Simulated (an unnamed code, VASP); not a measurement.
## One calculation of Rb2CoO2, two programs

INCAR

```
SYSTEM = Rb2CoO2
ALGO = Normal
EDIFF = 1E-6
ENCUT = 520
GGA = PE
ISIF = 2
ISMEAR = 1
LASPH = .True.
LCHARG = .False.
LREAL = .False.
LWAVE = .False.
NBANDS = 28
NELM = 100
PREC = Accurate
SIGMA = 0.01
```

KPOINTS

```
k-points
0
Gamma
  5 5 5
  0 0 0
```

File POSCAR:

```
Rb2CoO2
1.0
    0.0000000000      4.2292600000      0.0000000000
    4.2292600000      0.0000000000      0.0000000000
    2.1146300000      2.1146300000     -6.6728100000
Rb O Co
2 2 1
Direct
    0.3451000000      0.3451000000      0.3098000000
    0.6549000000      0.6549000000      0.6902000000
    0.1273000000      0.1273000000      0.7454000000
    0.8727000000      0.8727000000      0.2546000000
    0.0000000000      0.0000000000      0.0000000000
```

Input for the unnamed code:

```yaml
crystal:
  lattice:
    - [0.0, 4.22926, 0.0]
    - [4.22926, 0.0, 0.0]
    - [2.11463, 2.11463, -6.67281]
  atoms:
    - { symbol: Rb, position: [0.3451, 0.3451, 0.3098] }
    - { symbol: Rb, position: [0.6549, 0.6549, 0.6902] }
    - { symbol: O, position: [0.1273, 0.1273, 0.7454] }
    - { symbol: O, position: [0.8727, 0.8727, 0.2546] }
    - { symbol: Co, position: [0.0, 0.0, 0.0] }
  symmetry: { tolerance: 0.0003 }
kpoints:
  mp_grid: { grid: [5, 5, 5], shift: [0, 0, 0] }
magnetization:
  spin_polarized: false
scf:
  occupations: { method: cold, width: 0.01 }
  mixing: { algorithm: anderson, beta: 0.1, ndim: 4 }
hamiltonian:
  pseudopotentials: { kind: paw }
  xc: pbe
basis:
  ecutwfc: 420
output:
  forces: true
  stress: true
  eigenvalues: true
  write_density: true
  write_potential: true
  elf: true
  volumetric_format: npy
```

Alike in both runs: task single point; functional PBE; k mesh 5 × 5 × 5; no spin polarisation.

```csv
,VASP,unnamed code
version,VASP 6.6.1,unnamed code
potentials or method,"VASP PAW PBE potentials, release 64 (Rb_sv, O, Co)",PAW plane waves
plane-wave cutoff (eV),520,420
occupations,"methfessel-paxton of order 1, width 0.01 eV","cold, width 0.01 eV"
valence electrons in the cell,39,47
```

|  | VASP | unnamed code | unnamed code less VASP |
| --- | --- | --- | --- |
| gap on the k mesh at the Fermi level (eV) | none | none | - |
| pressure (GPa) | -1.4 | -1.3 | +0.05 |
| traceless stress, the component that is largest in VASP (GPa) | -2.58 | -2.58 | 0.000 |
| rms of the force components (eV/Å) | 0.287 | 0.285 | -0.0028 |

Atom by atom the forces differ by 0.003 eV/Å (rms over components). A gap of «none» marks a metal or a gap that the smearing closes. VASP's potentials hold 39 valence electrons a cell and the unnamed code's 47, so a difference there can come from the potentials and not from the codes.

Cost of the runs:

- unnamed code: 8.1 s of wall time on 1 thread of an Intel Xeon Platinum 8375C (Ice Lake), started by `dft run input.yaml --threads 1 --pin off --max-ram 2560MiB --backend cpu --events-out ev --progress --plain --runs-dir out`.

Each time is that of a single run on a host shared with other jobs, which can slow it. A time includes anything else that the run computed. The unnamed code was a development build. These times show the scale of the cost.
